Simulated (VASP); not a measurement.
Wanted: the native input for a VASP 6.6.1 run.

| Property | Result |
| --- | --- |
| Task | single point |
| Functional | PBEsol |
| Dispersion | D3(BJ) |
| Potentials or basis | VASP PAW PBE potentials, release 64 (Ni) |
| Cutoff | 600 eV |
| k mesh | 19 × 19 × 19 |
| Occupations | fermi-dirac, width 0.1 eV |
| Spin | collinear spin, ferromagnetic start |
| Starting moments | [1.5] μB |
| Dipole correction | no |
| Further INCAR settings | ALGO = Normal; EDIFF = 1e-06; NBANDS = 15 |

The structure of Ni lies in POSCAR:

```
Ni
1.0
   -1.3837154700      1.3837154700      1.3837154700
    1.3837154700     -1.3837154700      1.3837154700
    1.3837154700      1.3837154700     -1.3837154700
Ni
1
Direct
    0.0000000000      0.0000000000      0.0000000000
```

This isn't the form of Ni at room conditions, which is fcc.

The input as run:

INCAR

```
ALGO = Normal ; EDIFF = 1E-6
ENCUT = 600 ; GGA = PS
GGA_COMPAT = False ; ISIF = 2
ISMEAR = -1 ; ISPIN = 2
IVDW = 12 ; LASPH = True
LCHARG = True ; LELF = True
LMAXMIX = 4 ; LORBIT = 11
LREAL = False ; LVHAR = True
LWAVE = False ; MAGMOM = 1.5
NBANDS = 15 ; NELM = 200
PREC = Accurate ; SIGMA = 0.1
```

KPOINTS

```
k-points
0
Gamma
  19 19 19
```

Potentials or basis: VASP PAW PBE potentials, release 64 (Ni).

Launch:

```console
$ cat potpaw_PBE.64/Ni/POTCAR > POTCAR
$ mpirun -np 1 vasp_std > vasp.out
```

Results of the run:

```
Pressure                                              : -9.0 GPa
Net moment                                            : 0.49 μB per cell
Site moments                                          : Ni +0.49 μB
Valence electrons inside the program's atomic spheres : Ni 9.37
Dispersion energy per atom                            : -0.429 eV
```

Caveat: the cell stands under tension; the PAW data sets were made with another functional, which shifts forces and pressure a little.

Run time: 77 s on 1 thread of Intel(R) Xeon(R) Processor (Emerald Rapids) (shared host), peak memory 0.19 GiB.
